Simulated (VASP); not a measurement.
Wanted: the native input for a VASP 6.6.1 run.

- Task: relaxation of cell and atoms
- Functional: PBE
- Potentials or basis: VASP PAW PBE potentials, release 64 (Ca_sv, Ti_sv)
- Cutoff: 600 eV
- k mesh: 4 × 4 × 4
- Occupations: gaussian, width 0.1 eV
- Spin: no spin polarisation
- Dipole correction: no
- Further INCAR settings: ALGO = Normal; EDIFF = 1e-06; IBRION = 2; EDIFFG = -0.04; NSW = 90; ISIF = 3

The structure of Ca2Ti lies in POSCAR:

```
Ca2Ti
1.0
    0.0000000000      3.9891105100      3.9891105100
    3.9891105100      0.0000000000      3.9891105100
    3.9891105100      3.9891105100      0.0000000000
Ca Ti
4 2
Direct
    0.6250000000      0.6250000000      0.6250000000
    0.1250000000      0.6250000000      0.6250000000
    0.6250000000      0.6250000000      0.1250000000
    0.6250000000      0.1250000000      0.6250000000
    0.0000000000      0.0000000000      0.0000000000
    0.2500000000      0.2500000000      0.2500000000
```

The cell was generated, and may not be a known phase.

The input as run:

INCAR

```
SYSTEM = Ca2Ti
PREC = Accurate
ENCUT = 600
EDIFF = 1E-6
ISMEAR = 0
SIGMA = 0.1
LREAL = .False.
LASPH = .True.
NELM = 60
ALGO = Normal
ISIF = 3
LWAVE = .False.
LCHARG = .False.
GGA = PE
IBRION = 2
NSW = 90
EDIFFG = -0.04
```

KPOINTS

```
Automatic mesh
0
Gamma
  4 4 4
  0 0 0
```

Potentials or basis: VASP PAW PBE potentials, release 64 (Ca_sv, Ti_sv).

Command:

```console
$ cat potpaw_PBE.64/Ca_sv/POTCAR potpaw_PBE.64/Ti_sv/POTCAR > POTCAR
$ mpirun -np 1 vasp_std > vasp.out
```

Results of the run:

The relaxed volume is 31.96 Å³/atom and the relaxed cell is a = 6.473 Å, b = 6.473 Å, c = 6.473 Å, α = 60.00°, β = 60.00°, γ = 60.00°. The space group after relaxing (to 0.1 Å) is Fd-3m (No. 227) and the energy gained by relaxing is 435.9 meV/atom. The ionic steps are 4, the pressure after relaxing is -0.1 GPa and the band gap on the k mesh is zero (bands 32 and 33 overlap by 0.13 eV).

Caveat: the volume moved by over 15 % at a fixed basis, so the end points are rough.

Wall time 5 min on 1 thread of Intel(R) Xeon(R) Platinum 8488C (Sapphire Rapids), on a shared host, peak memory 0.34 GiB.
